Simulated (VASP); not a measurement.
Wanted: the native input for a VASP 6.6.1 run.

```
Task                   : single point
Functional             : PBE
Potentials or basis    : VASP PAW PBE potentials, release 64 (Zn, S)
Cutoff                 : 520 eV
k mesh                 : 6 × 6 × 1
Occupations            : gaussian, width 0.1 eV
Spin                   : no spin polarisation
Dipole correction      : yes
Further INCAR settings : ALGO = Normal; EDIFF = 1e-06; NBANDS = 26
```

The structure of ZnS lies in POSCAR:

```
ZnS
1.0
    3.4496975800      0.0000000000      0.0000000000
    0.0000000000      3.4496975800      0.0000000000
    0.0000000000      0.0000000000     17.0000000000
Zn S
2 2
Direct
    0.5000000000      0.0000000000      0.4338477800
    0.0000000000      0.5000000000      0.5661522200
    0.0000000000      0.5000000000      0.4180521200
    0.5000000000      0.0000000000      0.5819478800
```

The input as run:

INCAR

```
PREC = Accurate
ENCUT = 520
EDIFF = 1E-6
ISMEAR = 0
SIGMA = 0.1
LREAL = F
LASPH = T
NELM = 80
ALGO = Normal
ISIF = 2
LWAVE = F
LCHARG = F
LDIPOL = T
IDIPOL = 3
DIPOL = 0.5 0.5 0.500
GGA = PE
NBANDS = 26
```

KPOINTS

```
regular mesh
0
Gamma
  6 6 1
```

Potentials or basis: VASP PAW PBE potentials, release 64 (Zn, S).

Run with:

```sh
$ cat potpaw_PBE.64/Zn/POTCAR potpaw_PBE.64/S/POTCAR > POTCAR
$ mpirun -np 1 vasp_std > vasp.out
```

It gave:

```yaml
Largest_force: 0.337 eV/Å
Band_gap_on_the_k_mesh: 0.41 eV, indirect (least direct gap 2.59 eV)
```

Wall time 36 s on 1 thread of Intel(R) Xeon(R) 6975P-C (Granite Rapids) (shared host), peak memory 0.31 GiB.
